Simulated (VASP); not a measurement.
Runs of VASP 6.6.1 on Sc2Al. The typed cell holds 6 atoms: a = 4.898 Å, b = 4.931 Å, c = 6.175 Å, α = 89.64°, β = 91.18°, γ = 120.63°. 

```tsv
k mesh	gap on the mesh (eV)	pressure (GPa)	largest force (eV/Å)
2 × 2 × 1	-	1.7	1.17
2 × 2 × 2	none	0.9	1.38
4 × 4 × 2	none	0.3	1.41
4 × 4 × 4	none	0.3	1.42
1 × 1 × 1	-	(a)	1.09
```

Alike in all rows: task single point; level r2SCAN; potentials or basis VASP PAW PBE potentials, release 64 (Sc_sv, Al); no spin polarisation; cell as given; cutoff (eV) 550; smearing gaussian 0.1 eV.

Fill in the values left out.

(a) -9.2.

Caveats: all runs use coarse meshes; the PAW data sets were made with another functional, which shifts forces and pressure a little.

A gap of «none» marks levels without a gap at the run's occupations.

Timing: 5 timed runs behind this (r2SCAN single point; inputs of 6 atoms) needed 47 s to 6 min of wall time each (median 1.9 min), on one MPI rank of Intel Xeon 6975P-C (Granite Rapids). The hosts were shared with other jobs.
